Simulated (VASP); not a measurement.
The system is NdZrS2.

```xyz
4
Lattice="4.8879 0.0000 0.0000 -2.4440 4.2331 0.0000 0.0000 0.0000 5.4945" Properties=species:S:1:pos:R:3 pbc="T T T"
Nd    0.0000    0.0000    0.0000
Zr    0.0000    0.0000    2.7472
S     0.0000    2.8220    2.7472
S     2.4440    1.4110    2.7472
```

The cell was generated, and may not be a known phase.

```yaml
Program: VASP 6.6.1
Task: relaxation of cell and atoms
Functional: PBE
Potentials_or_basis: VASP PAW PBE potentials, release 64 (Nd_3, Zr_sv, S), 4f in core
Cutoff: 500 eV
k_mesh: 5 × 5 × 4
Occupations: gaussian, width 0.2 eV
Spin: no spin polarisation
```

At the start: pressure -2.1 GPa; volume 28.42 Å³/atom.

Task: Where does the relaxation end?

Result: Over 4 steps the energy falls by 70.9 meV/atom and the volume is 27.68 Å³/atom (-2.6 %); space group P6/mmm (No. 191, to 0.1 Å) before and after.

The path:
| step | energy change (eV) | largest force (eV/Å) | pressure (GPa) | volume (Å³) |
| --- | --- | --- | --- | --- |
| 1 | 0.0000 | 0.0000 | -2.12 | 113.69 |
| 2 | -0.2582 | 0.0000 | 1.45 | 107.35 |
| 3 | -0.2582 | 0.0000 | 1.59 | 107.18 |
| 4 | -0.2835 | 0.0000 | -0.13 | 110.74 |

Final structure:
```yaml
crystal:
  lattice:
    - [4.67429, 0.00000, 0.00000]
    - [-2.33714, 4.04805, 0.00000]
    - [0.00000, 0.00000, 5.85250]
  atoms:
    - { symbol: Nd, position: [0.00000, 0.00000, 0.00000] }
    - { symbol: Zr, position: [0.00000, 0.00000, 0.50000] }
    - { symbol: S, position: [0.33333, 0.66667, 0.50000] }
    - { symbol: S, position: [0.66667, 0.33333, 0.50000] }
```

Caveat: the run has no spin polarisation.

Cost: the PBE cell relaxation behind this (4 atoms in its input) took 66 s of wall time on one MPI rank of Intel Xeon Platinum 8559C (Emerald Rapids). The command was `mpirun -np 1 vasp_std > vasp.out`. The host was shared with other jobs.
